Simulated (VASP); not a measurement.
## TiC: single point with PBEsol

TiC:

```
CELL_PARAMETERS angstrom
2.27549 2.27549 0.00000
-2.27549 2.27549 0.00000
0.00000 0.00000 4.19462
ATOMIC_POSITIONS crystal
Ti 0.00000 0.00000 0.00000
Ti 0.50000 0.50000 0.50000
C 0.50000 0.50000 0.00000
C 0.00000 0.00000 0.50000
```

This cell differs from its parent crystal: biaxial strain in the a-b plane: +6.0 %, then relaxed in part.

* Program: VASP 6.6.1
* Task: single point
* Functional: PBEsol
* Potentials or basis: VASP PAW PBE potentials, release 64 (Ti_sv, C)
* Cutoff: 520 eV
* k mesh: 18 × 18 × 12
* Occupations: gaussian, width 0.1 eV
* Spin: no spin polarisation

```
Pressure               : -17.6 GPa
Band gap on the k mesh : zero (bands 16 and 17 overlap by 1.26 eV)
```

Stress tensor (GPa, compression positive):
```
-26.55   0.00   0.00
  0.00 -26.55   0.00
  0.00   0.00   0.37
```

Levels at points of the mesh, in eV from the Fermi level:
| k point | band 13 | band 14 | band 15 | band 16 | band 17 | band 18 | band 19 | band 20 |
| --- | --- | --- | --- | --- | --- | --- | --- | --- |
| (0.00, 0.00, 0.00) | -0.46 | -0.46 | 0.48 | 0.48 | 1.01 | 1.30 | 1.53 | 1.53 |
| (0.50, 0.00, 0.00) | -2.30 | -2.30 | -2.15 | -2.15 | 1.85 | 1.85 | 2.73 | 2.73 |
| (0.50, 0.50, 0.00) | -1.41 | -1.41 | 0.14 | 0.14 | 0.16 | 0.16 | 2.41 | 2.41 |
| (0.00, 0.00, 0.50) | -0.91 | -0.91 | -0.91 | -0.91 | -0.44 | -0.44 | 1.89 | 1.89 |
| (0.50, 0.00, 0.50) | -2.80 | -2.80 | -2.71 | -2.71 | 2.50 | 2.50 | 2.87 | 2.87 |
| (0.50, 0.50, 0.50) | -3.30 | -3.30 | -2.90 | -2.90 | 2.98 | 2.98 | 3.20 | 3.20 |

Run time: 3.2 min on 1 thread of AMD EPYC 9R45 96-Core Processor (Zen 5), on a shared host, peak memory 0.39 GiB.

Caveat: the cell differs from its parent crystal (biaxial strain in the a-b plane: +6.0 %, then relaxed in part); the stress differs along the axes, from -27 to 0 GPa; the PAW data sets were made with another functional, which shifts forces and pressure a little.
